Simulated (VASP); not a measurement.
Input of a VASP 6.6.1 run:

Contents of INCAR:

```
SYSTEM = B8P8H
PREC     = Accurate       ! precision mode
ENCUT    = 420            ! plane-wave cutoff, eV
EDIFF    = 1E-6           ! SCF threshold, eV
ISMEAR   = 1              ! smearing method
SIGMA    = 0.05           ! smearing width, eV
LREAL    = .FALSE.        ! projectors in reciprocal space
LASPH    = .TRUE.         ! aspherical terms in the spheres
NELM     = 120            ! most SCF steps
ALGO     = Normal         ! electronic algorithm
ISIF     = 2              ! what is computed and relaxed
LWAVE    = .FALSE.        ! write WAVECAR
LCHARG   = .TRUE.         ! write CHGCAR
GGA      = RE             ! functional
LELF     = .TRUE.         ! ELF
LVHAR    = .TRUE.       
NELECT   = 66.0         
NBANDS   = 46             ! bands
GGA_COMPAT= .FALSE.
```

Contents of KPOINTS:

```
Automatic mesh
0
Gamma
  2 2 2
  0.5 0.5 0.5
```

File POSCAR:

```
B8P8H
1.0
    9.0403780000      0.0000000000      0.0000000000
    0.0000000000      4.5201890000      0.0000000000
    0.0000000000      0.0000000000      4.5201890000
B P H
8 8 1
Direct
    0.0014190000      0.9984000000      0.9985580000
    0.5037390000      0.0037830000      0.0008330000
    0.2488280000      0.4999750000      0.0013210000
    0.7515040000      0.5056860000      0.0060860000
    0.2480380000      0.9955000000      0.4955520000
    0.7508410000      0.0016820000      0.4986630000
    0.0014830000      0.4984990000      0.4950320000
    0.4885810000      0.5303380000      0.5335850000
    0.1262660000      0.2458550000      0.2452790000
    0.6420940000      0.2179080000      0.2218140000
    0.3756260000      0.7509110000      0.2599860000
    0.8747500000      0.7487480000      0.2567810000
    0.3742560000      0.2443070000      0.7520050000
    0.8765900000      0.2493970000      0.7453680000
    0.1247470000      0.7451590000      0.7482110000
    0.6278400000      0.7541160000      0.7520160000
    0.5632140000      0.3750080000      0.3709850000
```

Potentials or basis: VASP PAW PBE potentials, release 64 (B, P, H).

Run with:

```console
$ cat potpaw_PBE.64/B/POTCAR potpaw_PBE.64/P/POTCAR potpaw_PBE.64/H/POTCAR > POTCAR
$ mpirun -np 1 vasp_std > vasp.out
```

**Question.** Predict the largest force.

**Answer.** 10.953 eV/Å.

Forces on the atoms (eV/Å):
```
B   -0.469 -0.187 -0.072
B   -0.716 -0.781 -0.212
B    0.512 -0.270 -0.098
B    0.288 -0.316 -0.887
B    0.185  0.178  0.287
B    0.355 -0.621  0.535
B   -0.027 -0.408  0.030
B   -1.633  1.573  1.973
P   -0.244  0.196  0.152
P    6.250 -6.115 -6.595
P   -0.068  0.572 -1.063
P    0.280  0.670 -0.529
P   -0.099  0.311  0.603
P   -0.249  0.247  0.923
P    0.093  0.324  0.201
P   -0.089  0.402  0.751
H   -4.370  4.226  3.999
```

Caveat: the k points lie up to 0.70 Å⁻¹ apart; the cell carries a net charge on a neutralising background, which shifts energy and pressure; the PAW data sets were made with another functional, which shifts forces and pressure a little.

Timing: the revPBE single point behind this (17 atoms in its input) took 36 s on one MPI rank of AMD EPYC 7R43 (Zen 3). The host was shared with other jobs, which can slow a run.
